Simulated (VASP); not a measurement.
# Cu5O in VASP: relaxation of the atoms with PBEsol

Aim: the relaxation of the atoms of Cu5O with PBEsol.

Program: VASP 6.6.1. These are calculated values, not measurements. Logs are shortened: lines on timing, memory, paths and dates and some standing lists are left out, and cuts for length are marked.

## 1. The cell of the first run

The cell holds a slab with vacuum, 6 atoms: a = 2.520 Å, b = 2.520 Å, c = 26.127 Å, α = 90.00°, β = 90.00°, γ = 90.00°.

## 2. Relaxation of the atoms, PBEsol

The input, INCAR:

```
SYSTEM = Cu5O
ALGO     = Fast           ! electronic algorithm
DIPOL    = 0.5 0.5 0.494
EDIFF    = 1E-6           ! SCF threshold, eV
EDIFFG   = -0.03          ! ionic threshold
ENCUT    = 520            ! plane-wave cutoff, eV
GGA      = PS             ! functional
IBRION   = 2              ! ionic algorithm
IDIPOL   = 3            
ISIF     = 2              ! what is computed and relaxed
ISMEAR   = 0              ! smearing method
KPAR     = 4            
LASPH    = .TRUE.         ! aspherical terms in the spheres
LCHARG   = .FALSE.        ! write CHGCAR
LDIPOL   = .TRUE.       
LREAL    = .FALSE.        ! projectors in reciprocal space
LWAVE    = .FALSE.        ! write WAVECAR
NELM     = 60             ! most SCF steps
NSW      = 90             ! ionic steps
PREC     = Accurate       ! precision mode
SIGMA    = 0.1            ! smearing width, eV
```

The input, KPOINTS:

```
k-points
0
G
  11 11 1
  0 0 0
```

The input, POSCAR:

```
Cu5O
1.0
    2.5196845177      0.0000000000      0.0000000000
    0.0000000000      2.5196845177      0.0000000000
    0.0000000000      0.0000000000     26.1267440356
Cu O
5 1
Selective dynamics
Direct
    0.5000000000      0.5000000000      0.3253371330  F F F
    0.0000000000      0.0000000000      0.3935310881  F F F
    0.5000000000      0.5000000000      0.4617595510  T T T
    0.0000000000      0.0000000000      0.5301405430  T T T
    0.5000000000      0.5000000000      0.5961312257  T T T
    0.0000000000      0.5000000000      0.6550746593  T T T
```

Potentials or basis: VASP PAW PBE potentials, release 64 (Cu, O).

Launch:

```console
$ cat potpaw_PBE.64/Cu/POTCAR potpaw_PBE.64/O/POTCAR > POTCAR
$ mpirun -np 4 vasp_std > vasp.out
```

OUTCAR:

```text
SYSTEM = Cu5O
   EDIFF = 1E-6
   EDIFFG = -0.03
   ENCUT = 520
   GGA = PS
   IBRION = 2
   ISIF = 2
   ISMEAR = 0
   LASPH = .TRUE.
   LREAL = .FALSE.
   NELM = 60
   NSW = 90
   PREC = Accurate

 ion  position               nearest neighbor table
   1  0.500  0.500  0.325-   2 2.52   2 2.52   2 2.52   2 2.52
   2  0.000  0.000  0.394-   1 2.52   1 2.52   1 2.52   1 2.52   3 2.52   3 2.52   3 2.52   3 2.52

   3  0.500  0.500  0.462-   2 2.52   2 2.52   2 2.52   2 2.52   4 2.52   4 2.52   4 2.52   4 2.52

   4  0.000  0.000  0.530-   5 2.48   5 2.48   5 2.48   5 2.48   3 2.52   3 2.52   3 2.52   3 2.52

   5  0.500  0.500  0.596-   6 1.99   6 1.99   4 2.48   4 2.48   4 2.48   4 2.48
   6  0.000  0.500  0.655-   5 1.99   5 1.99

  LATTYP: Found a simple tetragonal cell.
 ALAT       =     2.5196845177
 C/A-ratio  =    10.3690536859

  Lattice vectors:

 A1 = (   2.5196845177,   0.0000000000,   0.0000000000)
 A2 = (   0.0000000000,   2.5196845177,   0.0000000000)
 A3 = (   0.0000000000,   0.0000000000,  26.1267440356)

Analysis of symmetry for initial positions (statically):
=====================================================================
 Subroutine PRICEL returns:
 Original cell was already a primitive cell.

 Routine SETGRP: Setting up the symmetry group for a
 simple tetragonal supercell.

 Subroutine GETGRP returns: Found  4 space group operations
 (whereof  4 operations were pure point group operations)
 out of a pool of 16 trial point group operations.

The static configuration has the point symmetry C_2v.

Analysis of symmetry for dynamics (positions and initial velocities):
=====================================================================
 Subroutine PRICEL returns:
 Original cell was already a primitive cell.

 Routine SETGRP: Setting up the symmetry group for a
 simple tetragonal supercell.

 Subroutine GETGRP returns: Found  4 space group operations
 (whereof  4 operations were pure point group operations)
 out of a pool of 16 trial point group operations.

The dynamic configuration has the point symmetry C_2v.

Analysis of constrained symmetry for selective dynamics:
=====================================================================
 Subroutine PRICEL returns:
 Original cell was already a primitive cell.

[... 142 lines left out ...]
   AEXX    =    0.0000 exact exchange contribution
   IVDW    =     0    specifies the selected vdW correction
   LEPSILON=     F    determine dielectric tensor
   LRPA    =     F    only Hartree local field effects (RPA)
 conjugate gradient relaxation of ions
 non-spin polarized calculation
 RMM-DIIS sequential band-by-band and
 Gauss-broadening in eV      SIGMA  =   0.10
  energy-cutoff  :      520.00
  volume of cell :      165.87
 maximum number of plane-waves:      4533
   NGX =  9   NGY =  9   NGZ = 97

 dipolmoment           0.000000      0.000000     -0.191999 electrons x Angstroem

--------------------------------------- Ionic step        1  -------------------------------------------

 number of electron      60.9999999 magnetization

 Free energy of the ion-electron system (eV)
  ---------------------------------------------------
  ext. energy  EPLUGINS =         0.00000000
  ---------------------------------------------------
  free energy    TOTEN  =       -25.00414516 eV

  energy without entropy =      -24.98954553  energy(sigma->0) =      -24.99684534

------------------------ aborting loop because EDIFF is reached ----------------------------------------

  FORCE on cell =-STRESS in cart. coord.  units (eV):
  Direction    XX          YY          ZZ          XY          YZ          ZX
  --------------------------------------------------------------------------------------
  -------------------------------------------------------------------------------------
  Total       -1.6434313     -0.8726335     -3.0160379      0.0000000      0.0000000      0.0000000
  in kB      -15.8739318     -8.4287821    -29.1319633      0.0000000      0.0000000      0.0000000
  external PRESSURE =     -17.8115591 kB  Pullay stress =       0.0000000 kB
[... 101 lines left out ...]
  FREE ENERGIE OF THE ION-ELECTRON SYSTEM (eV)
  ---------------------------------------------------
  free  energy   TOTEN  =       -25.3796665042 eV

  energy  without entropy=      -25.3673063470  energy(sigma->0) =      -25.37348643

[... ionic steps 4 to 8 ...]

--------------------------------------- Ionic step        9  -------------------------------------------

 number of electron      61.0000002 magnetization

------------------------ aborting loop because EDIFF is reached ----------------------------------------
[... 75 lines left out ...]
--------------------------------------- Ionic step       11  -------------------------------------------

 number of electron      61.0000002 magnetization

 dipolmoment           0.000000      0.000000      0.126565 electrons x Angstroem

 Free energy of the ion-electron system (eV)
  ---------------------------------------------------
  ext. energy  EPLUGINS =         0.00000000
  ---------------------------------------------------
  free energy    TOTEN  =       -25.38558756 eV

  energy without entropy =      -25.37329749  energy(sigma->0) =      -25.37944252

 E-fermi :  -1.1541     XC(G=0):  -5.6620

 val. band max:       -1.1682260580   @ k =   0.4545   0.2727   0.0000
 cond. band min:      -1.1239385060   @ k =  -0.1818   0.3636   0.0000
 fundamental gap:      0.0442875520
 Fermi energy:        -1.1541042975

 k-point     1 :       0.0000    0.0000    0.0000
  band No.  band energies     occupation
      1     -19.8571      2.00000
      2     -10.4211      2.00000
      3      -9.2071      2.00000
      4      -7.7028      2.00000
      5      -6.8474      2.00000
      6      -6.2007      2.00000
[... 925 lines left out ...]
     35       3.7859      0.00000
     36       4.5685      0.00000

 [... further k-points ...]

------------------------ aborting loop because EDIFF is reached ----------------------------------------

 vacuum level on the upper side and lower side of the slab       (xc-potential included)         1.670        -1.857

  FORCE on cell =-STRESS in cart. coord.  units (eV):
  Direction    XX          YY          ZZ          XY          YZ          ZX
  --------------------------------------------------------------------------------------
  -------------------------------------------------------------------------------------
  Total        1.0878278      0.1318457     -0.2638248      0.0000000      0.0000000      0.0000000
  in kB       10.5073481      1.2735002     -2.5482884      0.0000000      0.0000000      0.0000000
  external PRESSURE =       3.0775200 kB  Pullay stress =       0.0000000 kB
[... 21 lines left out ...]
  FREE ENERGIE OF THE ION-ELECTRON SYSTEM (eV)
  ---------------------------------------------------
  free  energy   TOTEN  =       -25.3855875569 eV

  energy  without entropy=      -25.3732974864  energy(sigma->0) =      -25.37944252

 reached required accuracy - stopping structural energy minimisation

 vacuum level on the upper side and lower side of the slab         7.052         3.454
```

Run time: 15 min. Hardware: 4 MPI ranks of Oxide Virtual Turin-like, shared host; peak memory 0.36 GiB.

Results:

```
Free energy               : -25.3856 eV
Energy gained by relaxing : 63.6 meV/atom
Ionic steps               : 11
Band gap on the k mesh    : zero (an odd number of electrons rules out a gap without spin polarisation)
```

The path:
| step | energy change (eV) | largest force on free atoms (eV/Å) | pressure (GPa) |
| --- | --- | --- | --- |
| 1 | 0.0000 | 2.5197 | -1.78 |
| 2 | -0.3653 | 0.6035 | -0.33 |
| 3 | -0.3755 | 0.2850 | 0.13 |
| 4 | -0.3755 | 0.2741 | 0.07 |
| 5 | -0.3793 | 0.1475 | 0.13 |
| 6 | -0.3805 | 0.0921 | 0.20 |
| 7 | -0.3805 | 0.0997 | 0.21 |
| 8 | -0.3811 | 0.0647 | 0.20 |
| 9 | -0.3813 | 0.0605 | 0.18 |
| 10 | -0.3814 | 0.0420 | 0.26 |
| 11 | -0.3814 | 0.0078 | 0.31 |

Final structure:
```
Cu O
1.0
     2.51968    0.00000    0.00000
     0.00000    2.51968    0.00000
     0.00000    0.00000   26.12674
Cu O
5 1
Direct
  0.50000 0.50000 0.32534
  0.00000 0.00000 0.39353
  0.50000 0.50000 0.46204
  0.00000 0.00000 0.53086
  0.50000 0.50000 0.60115
  0.00000 0.50000 0.64976
```

Caveat: the PAW data sets were made with another functional, which shifts forces and pressure a little. With open d or f shells a metallic result of PBEsol can be an artefact of self-interaction; +U or a hybrid may open a gap.

The gap in the log of VASP goes by the Fermi energy; the results here count the filled bands.